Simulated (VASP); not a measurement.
Runs of VASP 6.6.1 on Ni. The structure is that of space group P6_3/mmc (No. 194), or close to it. The cells are those of the table. This isn't the form of Ni at room conditions, which is fcc.

| level | potentials or basis | cell | k mesh | cutoff (eV) | grid for exact exchange (PRECFOCK) | share of exact exchange | screening parameter | gap on the mesh (eV) | pressure (GPa) | moment (μB) |
| --- | --- | --- | --- | --- | --- | --- | --- | --- | --- | --- |
| B3LYP | VASP PAW PBE potentials, release 64 (Ni) | a = 2.448, b = 2.448, c = 4.073 Å, angles 90.0, 90.0, 120.0°, 2 atoms | 6 × 6 × 4 | 520 | Normal | 0.2 | - | none | (b) | 1.36 |
| PBEsol | VASP PAW PBE potentials, release 64 (Ni_sv_GW) | a = 2.449, b = 2.406, c = 4.073 Å, angles 90.0, 90.0, 118.3°, 2 atoms | 10 × 10 × 6 | 690 | - | - | - | none | (c) | 1.35 |
| HSE06 | VASP PAW PBE potentials, release 64 (Ni) | a = 2.496, b = 2.496, c = 4.153 Å, angles 90.0, 90.0, 120.0°, 2 atoms | 8 × 8 × 4 | 520 | Normal | 0.25 | 0.2079 1/Å | none | 6.0 | 1.61 |
| PBE+D3(BJ) | VASP PAW PBE potentials, release 64 (Ni_sv_GW) | a = 2.460, b = 2.460, c = 4.029 Å, angles 90.0, 90.0, 120.0°, 2 atoms | 12 × 12 × 7 | 690 | - | - | - | none | -1.1 | (a) |
| r2SCAN | VASP PAW PBE potentials, release 64 (Ni_sv_GW) | a = 2.448, b = 2.448, c = 4.073 Å, angles 90.0, 90.0, 120.0°, 2 atoms | 12 × 12 × 7 | 760 | - | - | - | none | -1.2 | 1.49 |

Alike in all rows: task single point; spin collinear, ferromagnetic start; smearing fermi-dirac 0.05 eV.

Q: Estimate the missing entries.

A: (a) 1.30; (b) 9.2; (c) -3.9.

Caveats: some runs use coarse meshes; the PAW data sets were made with another functional, which shifts forces and pressure a little (at least some runs); the cell stands under tension (at least some runs).

A gap of «none» marks levels without a gap at the run's occupations.

The runs don't all hold the same shells in valence.

Wall time of the runs with 2 atoms in the input: PBE+D3(BJ) single point, 2.4 min on one MPI rank; r2SCAN single point, 4.6 min on one MPI rank; PBEsol single point, 6.3 min on one MPI rank; B3LYP single point, 56 min on 2 MPI ranks; HSE06 single point, 62 min on 4 MPI ranks. They ran on various Intel Xeon processors. Launch command of the longest: `mpirun -np 4 vasp_std > vasp.out`. Each time covers all that its run computed. The hosts were shared with other jobs, which can slow a run.
